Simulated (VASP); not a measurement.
# WO (P1) in VASP: single point with PBE

Aim: the single point of WO with PBE.

All numbers are computed with VASP 6.6.1; they aren't measurements. Logs are shortened: lines on timing, memory, paths and dates and some standing lists are left out, and cuts for length are marked.

### Step 1. The cell of the first run

The typed cell holds 2 atoms: a = 4.200 Å, b = 4.200 Å, c = 4.200 Å, α = 90.00°, β = 90.00°, γ = 90.00°.

### Step 2. Single point, PBE

Input file INCAR:

```
PREC = Accurate
ENCUT = 600
EDIFF = 1E-6
ISMEAR = -1
SIGMA = 0.3
LREAL = F
LASPH = T
NELM = 120
ALGO = Normal
ISIF = 2
LWAVE = F
LCHARG = F
GGA = PE
NBANDS = 17
GGA_COMPAT = F
```

Input file KPOINTS:

```
regular mesh
0
Gamma
  1 1 1
```

Input file POSCAR:

```
WO
1.0
    4.2000000000      0.0000000000      0.0000000000
    0.0000000000      4.2000000000      0.0000000000
    0.0000000000      0.0000000000      4.2000000000
W O
1 1
Direct
    0.0000000000      0.0000000000      0.0000000000
    0.3204292730      0.1922575638      0.1441931728
```

Potentials or basis: VASP PAW PBE potentials, release 64 (W_sv, O).

The run is started by

```
cat potpaw_PBE.64/W_sv/POTCAR potpaw_PBE.64/O/POTCAR > POTCAR
mpirun -np 1 vasp_gam > vasp.out
```

OUTCAR:

```text
PREC = Accurate
   ENCUT = 600
   EDIFF = 1E-6
   ISMEAR = -1
   LREAL = F
   LASPH = T
   NELM = 120
   ISIF = 2
   GGA = PE

 ion  position               nearest neighbor table
   1  0.000  0.000  0.000-   2 1.68
   2  0.320  0.192  0.144-   1 1.68

  LATTYP: Found a simple cubic cell.
 ALAT       =     4.2000000000

  Lattice vectors:

 A1 = (   4.2000000000,   0.0000000000,   0.0000000000)
 A2 = (   0.0000000000,   4.2000000000,   0.0000000000)
 A3 = (   0.0000000000,   0.0000000000,   4.2000000000)

Analysis of symmetry for initial positions (statically):
=====================================================================
 Subroutine PRICEL returns:
 Original cell was already a primitive cell.

 Routine SETGRP: Setting up the symmetry group for a
 simple cubic supercell.

 Subroutine GETGRP returns: Found  1 space group operations
 (whereof  1 operations were pure point group operations)
 out of a pool of 48 trial point group operations.

The static configuration has the point symmetry C_1 .

Analysis of symmetry for dynamics (positions and initial velocities):
=====================================================================
 Subroutine PRICEL returns:
 Original cell was already a primitive cell.

 Routine SETGRP: Setting up the symmetry group for a
 simple cubic supercell.

 Subroutine GETGRP returns: Found  1 space group operations
 (whereof  1 operations were pure point group operations)
 out of a pool of 48 trial point group operations.

The dynamic configuration has the point symmetry C_1 .

 Subroutine INISYM returns: Found  1 space group operations
 (whereof  1 operations are pure point group operations),
 and found     1 'primitive' translations

----------------------------------------------------------------------------------------

                                     Primitive cell

  volume of cell :      74.0880

  direct lattice vectors                    reciprocal lattice vectors
     4.200000000  0.000000000  0.000000000     0.238095238  0.000000000  0.000000000
     0.000000000  4.200000000  0.000000000     0.000000000  0.238095238  0.000000000
     0.000000000  0.000000000  4.200000000     0.000000000  0.000000000  0.238095238

  length of vectors
     4.200000000  4.200000000  4.200000000     0.238095238  0.238095238  0.238095238

  position of ions in fractional coordinates (direct lattice)
     0.000000000  0.000000000  0.000000000
     0.320429273  0.192257564  0.144193173

  ion indices of the primitive-cell ions
   primitive index   ion index
                 1           1
                 2           2

----------------------------------------------------------------------------------------

 KPOINTS: regular mesh

Automatic generation of k-mesh.
 Grid dimensions read from file:
 generate k-points for:    1    1    1

 Generating k-lattice:

  Cartesian coordinates                     Fractional coordinates (reciprocal lattice)
     0.238095238  0.000000000  0.000000000     1.000000000  0.000000000  0.000000000
     0.000000000  0.238095238  0.000000000     0.000000000  1.000000000  0.000000000
     0.000000000  0.000000000  0.238095238     0.000000000  0.000000000  1.000000000

  Length of vectors
     0.238095238  0.238095238  0.238095238

  Shift w.r.t. Gamma in fractional coordinates (k-lattice)
     0.000000000  0.000000000  0.000000000

 Subroutine IBZKPT returns following result:
 ===========================================

 Found      1 irreducible k-points:

 Following reciprocal coordinates:
            Coordinates               Weight
  0.000000  0.000000  0.000000      1.000000
   k-points           NKPTS =      1   k-points in BZ     NKDIM =      1   number of bands    NBANDS=     17
   number of dos      NEDOS =    301   number of ions     NIONS =      2
   total plane-waves  NPLWV =  46656
   dimension x,y,z NGX =    36 NGY =   36 NGZ =   36
   dimension x,y,z NGXF=    72 NGYF=   72 NGZF=   72
   ions per type =               1   1
   NGX,Y,Z   is equivalent  to a cutoff of  14.25, 14.25, 14.25 a.u.
   NGXF,Y,Z  is equivalent  to a cutoff of  28.50, 28.50, 28.50 a.u.
 SYSTEM =  unknown system
   PREC   = accura    normal or accurate (medium, high low for compatibility)
   ISTART =      0    job   : 0-new  1-cont  2-samecut
   ICHARG =      2    charge: 1-file 2-atom 10-const
   ISPIN  =      1    spin polarized calculation?
   LNONCOLLINEAR =      F non collinear calculations
   LSORBIT =      F    spin-orbit coupling
   LASPH  =      T    aspherical Exc in radial PAW
   ENCUT  =  600.0 eV  44.10 Ry    6.64 a.u.   8.39  8.39  8.39*2*pi/ulx,y,z
   NELM   =    120;   NELMIN=  2; NELMDL= -5     # of ELM steps
   EDIFF  = 0.1E-05   stopping-criterion for ELM
   LREAL  =      F    real-space projection
   EDIFFG = 0.1E-04   stopping-criterion for IOM
   NSW    =      0    number of steps for IOM
   IBRION =     -1    ionic relax: 0-MD 1-quasi-New 2-CG
   NFREE  =      0    steps in history (QN), initial steepest desc. (CG)
   ISIF   =      2    stress and relaxation
   ISYM   =      2    0-nonsym 1-usesym 2-fastsym
   POTIM  = 0.5000    time-step for ionic-motion
   TEBEG  =    0.0;   TEEND  =   0.0 temperature during run
   PSTRESS=    0.0 pullay stress
   NELECT =      20.0000    total number of electrons
   NUPDOWN=      -1.0000    fix difference up-down
   EMIN   =  10.00;   EMAX   =-10.00  energy-range for DOS
   EFERMI =   0.00;   METHOD = LEGACY
   ISMEAR =    -1;   SIGMA  =   0.30  broadening in eV -4-tet -1-fermi 0-gaus
   EFERMI_NEDOS =   21; number of points for ismear=-14 and -15
   IALGO  =     38    algorithm
   IMIX   =      4    mixing-type and parameters
     AMIX     =   0.40;   BMIX     =  1.00
     AMIX_MAG =   1.60;   BMIX_MAG =  1.00
  volume/ion in A,a.u.               =      37.04       249.99
  Fermi-wavevector in a.u.,A,eV,Ry     =   1.058040  1.999406 15.231032  1.119449
  Thomas-Fermi vector in A             =   2.193335
   LORBIT       =      0    0 simple, 1 ext, 2 COOP (PROOUT), +10 PAW based schemes
   GGA     = PE    functional components
   LHFCALC =     F    Hartree Fock is set to
   AEXX    =    0.0000 exact exchange contribution
   IVDW    =     0    specifies the selected vdW correction
   LEPSILON=     F    determine dielectric tensor
   LRPA    =     F    only Hartree local field effects (RPA)
 non-spin polarized calculation
  energy-cutoff  :      600.00
  volume of cell :       74.09
 maximum number of plane-waves:      1259
 NGX is ok and might be reduce to    36
   NGX = 17   NGY = 17   NGZ = 17

 number of electron      20.0000003 magnetization

 Free energy of the ion-electron system (eV)
  ---------------------------------------------------
  ext. energy  EPLUGINS =         0.00000000
  ---------------------------------------------------
  free energy    TOTEN  =       -17.40982021 eV

  energy without entropy =      -16.65995343  energy(sigma->0) =      -17.03488682

 E-fermi :  -0.3165     XC(G=0):  -7.2491

 val. band max:       -0.6058001610   @ k =   0.0000   0.0000   0.0000
 cond. band min:      -0.0104006220   @ k =   0.0000   0.0000   0.0000
 fundamental gap:      0.5953995390
 Fermi energy:        -0.3165281638

 k-point     1 :       0.0000    0.0000    0.0000
  band No.  band energies     occupation
      1     -75.7221      2.00000
      2     -40.7239      2.00000
      3     -39.5651      2.00000
      4     -39.4920      2.00000
      5     -19.5697      2.00000
      6      -6.0060      2.00000
[... 9 lines left out ...]
     16       6.7993      0.00000
     17       8.7113      0.00000

------------------------ aborting loop because EDIFF is reached ----------------------------------------

  FORCE on cell =-STRESS in cart. coord.  units (eV):
  Direction    XX          YY          ZZ          XY          YZ          ZX
  --------------------------------------------------------------------------------------
  -------------------------------------------------------------------------------------
  Total       -4.4183291     -4.1719104     -5.0391543     -0.0736539     -0.1428739     -0.2955829
  in kB      -95.5478178    -90.2189318   -108.9733674     -1.5927902     -3.0896953     -6.3920771
  external PRESSURE =     -98.2467057 kB  Pullay stress =       0.0000000 kB

 VOLUME and BASIS-vectors are now :
 -----------------------------------------------------------------------------
  energy-cutoff  :      600.00
  volume of cell :       74.09
      direct lattice vectors                 reciprocal lattice vectors
     4.200000000  0.000000000  0.000000000     0.238095238  0.000000000  0.000000000
     0.000000000  4.200000000  0.000000000     0.000000000  0.238095238  0.000000000
     0.000000000  0.000000000  4.200000000     0.000000000  0.000000000  0.238095238

 POSITION                                       TOTAL-FORCE (eV/Angst)
 -----------------------------------------------------------------------------------
      0.00000      0.00000      0.00000        -0.216508     -0.148920      0.032584
      1.34580      0.80748      0.60561         0.216508      0.148920     -0.032584
 -----------------------------------------------------------------------------------
    total drift:                               -0.000488      0.000622      0.000206

  FREE ENERGIE OF THE ION-ELECTRON SYSTEM (eV)
  ---------------------------------------------------
  free  energy   TOTEN  =       -17.4098202068 eV

  energy  without entropy=      -16.6599534331  energy(sigma->0) =      -17.03488682
```

It took 10 s on 1 thread of AMD EPYC 7R13, shared host; peak memory 0.16 GiB.

Results:

| Property | Result |
| --- | --- |
| Free energy | -17.4098 eV |
| Pressure | -9.8 GPa |
| Largest force | 0.265 eV/Å |
| Band gap on the k mesh | 0.60 eV |

Forces in eV/Å, atoms in the order of the input:
```
W   -0.217 -0.149  0.033
O    0.217  0.149 -0.033
```

Stress tensor (GPa, compression positive):
```
 -9.55  -0.16  -0.64
 -0.16  -9.02  -0.31
 -0.64  -0.31 -10.90
```

Caveat: the k points lie up to 1.50 Å⁻¹ apart; spin-orbit coupling is left out, which moves the levels of the heavy elements. A k mesh can miss the band edges.
